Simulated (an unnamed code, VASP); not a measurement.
# Two plane-wave programs on Ta2N

INCAR

```
SYSTEM = Ta2N
PREC = Accurate
ENCUT = 600
EDIFF = 1E-6
ISMEAR = -1
SIGMA = 0.05
LREAL = .False.
LASPH = .True.
NELM = 150
ALGO = Normal
ISIF = 3
LWAVE = .False.
LCHARG = .False.
LMAXMIX = 4
LDAU = .True.
LDAUTYPE = 2
LDAUL = 2 -1
LDAUU = 6 0
LDAUJ = 0 0
LDAUPRINT = 1
GGA = PS
IBRION = 2
NSW = 60
EDIFFG = -0.01
```

The input KPOINTS:

```
regular mesh
0
Gamma
  10 10 6
  0 0 0
```

The input POSCAR:

```
Ta2N
1.0
    3.1128615060      0.0000000000      0.0000000000
   -1.5564307530      2.6958171426      0.0000000000
    0.0000000000      0.0000000000      4.8698410000
Ta N
2 1
Direct
    0.3333333333      0.6666666667      0.2547110000
    0.6666666667      0.3333333333      0.7452890000
    0.0000000000      0.0000000000      0.0000000000
```

File input.yaml:

```yaml
crystal:
  lattice:
    - [3.112861506, 0.0, 0.0]
    - [-1.556430753, 2.6958171426, 0.0]
    - [0.0, 0.0, 4.869841]
  atoms:
    - { symbol: Ta, position: [0.3333333333, 0.6666666667, 0.254711] }
    - { symbol: Ta, position: [0.6666666667, 0.3333333333, 0.745289] }
    - { symbol: "N", position: [0.0, 0.0, 0.0] }
hamiltonian:
  xc: pbesol
  pseudopotentials: { kind: paw }
  hubbard: { sites: [{ species: Ta, l: d, u_eff: 6.0 }] }
kpoints:
  mp_grid: { grid: [10, 10, 6] }
scf:
  occupations: { method: fermi_dirac, width: 0.05 }
output:
  forces: true
  stress: true
  eigenvalues: true
relax:
  f_tol: 0.01
  max_steps: 40
  cell: { stress_tol: 0.05 }
```

Alike in both runs: task relaxation of cell and atoms; functional PBEsol; k mesh 10 × 10 × 6; occupations fermi-dirac, width 0.05 eV; no spin polarisation; Hubbard terms Ta d U = 6.0 eV.

```csv
,VASP,unnamed code
version,VASP 6.6.1,unnamed code
potentials or method,"VASP PAW PBE potentials, release 64 (Ta_pv, N)",unnamed-code PAW
plane-wave cutoff (eV),600,420
valence electrons in the cell,27,31
```

The unnamed code gave:

| Quantity | Value |
| --- | --- |
| gap on the k mesh at the Fermi level, each at its own relaxed structure (eV) | none |
| relaxed volume (Å³/atom) | 13.38 |
| relaxed length of the cell vector where the two differ most in proportion (Å) | 3.043 |

Q: What did VASP give for the same quantities?

A: gap on the k mesh at the Fermi level, each at its own relaxed structure (eV): none; relaxed volume (Å³/atom): 14.00; relaxed length of the cell vector where the two differ most in proportion (Å): 3.104.

VASP's potentials were made for PBE, not for PBEsol. The programs project onto different local orbitals, so the same U acts differently, and such runs can settle in different states. A gap of «none» marks a metal or a gap that the smearing closes. VASP's potentials hold 27 valence electrons a cell and the unnamed code's 31, so a difference there can come from the potentials and not from the codes.

Spin-orbit coupling is off throughout. Noted on the unnamed code's run: the plane-wave basis is chosen anew once the cell has moved, so the energies of steps on either side of that aren't comparable.

Cost of the runs:

- unnamed code: 62 s of wall time on 2 threads of an Intel Xeon at 2.5 GHz (Skylake/Cascade Lake), started by `dft run input.yaml --threads 2 --pin off --max-ram 5632MiB --backend cpu --events-out ev --progress --plain --runs-dir out`.

Each run was timed once on a host shared with other jobs, which can slow it. The unnamed code's time covers its whole relaxation, of 9 steps. The unnamed code was a development build.
